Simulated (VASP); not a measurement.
Wanted: the native input for a VASP 6.6.1 run.

- Task: single point
- Functional: RPBE
- Dispersion: D3(BJ)
- Potentials or basis: VASP PAW PBE potentials, release 64 (Ba_sv)
- Cutoff: 520 eV
- k mesh: 6 × 6 × 6
- Occupations: fermi-dirac, width 0.1 eV
- Spin: non-collinear spin, typed start
- Starting moments: [[0.354, 0.354, 0.0]] μB
- Dipole correction: no
- Further INCAR settings: ALGO = Normal; EDIFF = 1e-06; NBANDS = 21

The structure of Ba lies in POSCAR:

```
Ba
1.0
   -2.4726242257      2.4726242257      2.4726242257
    2.4726242257     -2.4726242257      2.4726242257
    2.4726242257      2.4726242257     -2.4726242257
Ba
1
Direct
    0.0000000000      0.0000000000      0.0000000000
```

One way to write it, as run:

INCAR

```
  PREC = Accurate
  ENCUT = 520
  EDIFF = 1E-6
  ISMEAR = -1
  SIGMA = 0.1
  LREAL = F
  LASPH = T
  NELM = 150
  ALGO = Normal
  ISIF = 2
  LWAVE = F
  LCHARG = F
  LNONCOLLINEAR = T
  MAGMOM = 0.354 0.354 0
  LORBIT = 11
  GGA = RP
  IVDW = 12
  NBANDS = 21
```

KPOINTS

```
regular mesh
0
Gamma
  6 6 6
```

Potentials or basis: VASP PAW PBE potentials, release 64 (Ba_sv).

Launch:

```console
$ cat potpaw_PBE.64/Ba_sv/POTCAR > POTCAR
$ mpirun -np 1 vasp_ncl > vasp.out
```

Results of the run:

The pressure is -5.8 GPa and the band gap on the k mesh is zero (bands 10 and 11 overlap by 0.74 eV). The net moment is 0.00 μB per cell and the valence electrons inside the program's atomic spheres are Ba 7.92. The dispersion energy per atom is -1.389 eV.

Caveat: the cell stands under tension; the dispersion term is far too large for a dense solid, which distorts pressure and volume; the PAW data sets were made with another functional, which shifts forces and pressure a little; spin-orbit coupling is left out, which moves the levels of the heavy elements.

It took 64 s on 1 thread of AMD EPYC 9R45 96-Core Processor (Zen 5) (shared host), peak memory 0.34 GiB.
